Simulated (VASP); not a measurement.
## Zr3MoSeS (an interface model): single point with PBEsol+D3(BJ)

The system is Zr3MoSeS (an interface model).

```
CELL_PARAMETERS angstrom
3.17561 0.00000 0.00000
-1.58781 2.75016 0.00000
0.00000 0.00000 25.12982
ATOMIC_POSITIONS crystal
Zr 0.33333 0.66667 0.27855
Zr 0.66667 0.33333 0.37466
Zr 0.33333 0.66667 0.47589
S 0.33333 0.66667 0.57944
Mo 0.00000 0.00000 0.64183
Se 0.33333 0.66667 0.70953
```

```
Program                : VASP 6.6.1
Task                   : single point
Functional             : PBEsol
Dispersion             : D3(BJ)
Potentials or basis    : VASP PAW PBE potentials, release 64 (Zr_sv, S, Mo_sv, Se)
Cutoff                 : 400 eV
k mesh                 : 8 × 8 × 1
Occupations            : methfessel-paxton, width 0.1 eV
Spin                   : no spin polarisation
Dipole correction      : yes
Further INCAR settings : ALGO = Normal; EDIFF = 1e-06; NBANDS = 40; NELMDL = -8
```

| Item | Value |
| --- | --- |
| Largest force | 0.061 eV/Å |
| Band gap on the k mesh | zero (bands 31 and 32 overlap by 1.13 eV) |
| Dispersion energy per atom | -0.418 eV |

Forces in eV/Å, atoms in the order of the input:
```
Zr   0.000  0.000 -0.020
Zr   0.000  0.000  0.026
Zr   0.000  0.000 -0.024
S    0.000  0.000 -0.008
Mo   0.000  0.000 -0.035
Se   0.000  0.000  0.061
```

Levels at points of the mesh, in eV from the Fermi level:
| k point | band 27 | band 28 | band 29 | band 30 | band 31 | band 32 | band 33 | band 34 | band 35 | band 36 |
| --- | --- | --- | --- | --- | --- | --- | --- | --- | --- | --- |
| (0.00, 0.00, 0.00) | -2.32 | -1.87 | 0.02 | 0.93 | 0.94 | 0.94 | 1.06 | 1.06 | 1.28 | 1.28 |
| (0.50, 0.00, 0.00) | -2.15 | -1.96 | -1.38 | -0.81 | 0.03 | 1.05 | 1.06 | 1.21 | 1.52 | 1.74 |

Run time: 4.2 min on 1 thread of Intel Xeon 8481C, on a shared host, peak memory 0.33 GiB.

Caveat: the PAW data sets were made with another functional, which shifts forces and pressure a little.
